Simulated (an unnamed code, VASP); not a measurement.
Na in VASP and in the unnamed code

```xyz
1
Lattice="-2.1064 2.1064 2.1064 2.1064 -2.1064 2.1064 2.1064 2.1064 -2.1064" Properties=species:S:1:pos:R:3 pbc="T T T"
Na    0.0000    0.0000    0.0000
```

Alike in both runs: functional r2SCAN; k mesh 8 × 8 × 8; occupations gaussian, width 0.1 eV; no spin polarisation.

The unnamed code relaxed the structure, and its values are those at the end. VASP's run is a single point on that final structure, the one shown.

|  | VASP | unnamed code |
| --- | --- | --- |
| version | VASP 6.6.1 | unnamed code |
| potentials or method | VASP PAW PBE potentials, release 64 (Na_pv) | scalar-relativistic, plane waves, PAW |
| plane-wave cutoff (eV) | 520 | 500 |
| valence electrons in the cell | 7 | 9 |

|  | VASP | unnamed code | unnamed code less VASP |
| --- | --- | --- | --- |
| gap on the k mesh at the Fermi level (eV) | none | none | - |
| pressure (GPa) | 0.2 | 0.1 | -0.09 |

VASP's potentials were made for PBE, not for r2SCAN. A gap of «none» marks a metal or a gap that the smearing closes. With one functional, cell and mesh, what is left measures potentials, basis and numerics. VASP's potentials hold 7 valence electrons a cell and the unnamed code's 9, so a difference there can come from the potentials and not from the codes.

Cost of the runs:

|  | VASP | unnamed code |
| --- | --- | --- |
| wall time | not given | 4.9 s |
| run on | 1 core | 1 thread |
| processor | AMD EPYC 9R45 (Zen 5) | Intel Xeon 6975P-C (Granite Rapids) |
| launch command | `mpirun -np 1 vasp_std > vasp.out` | `dft run input.yaml --threads 1 --pin off --max-ram 2560MiB --backend cpu --events-out ev --progress --plain --runs-dir out` |

Each time is that of a single run on a shared host, so it is rough. The unnamed code's time covers its whole relaxation, of 6 steps. The unnamed code was a development build. These times show the scale of the cost.
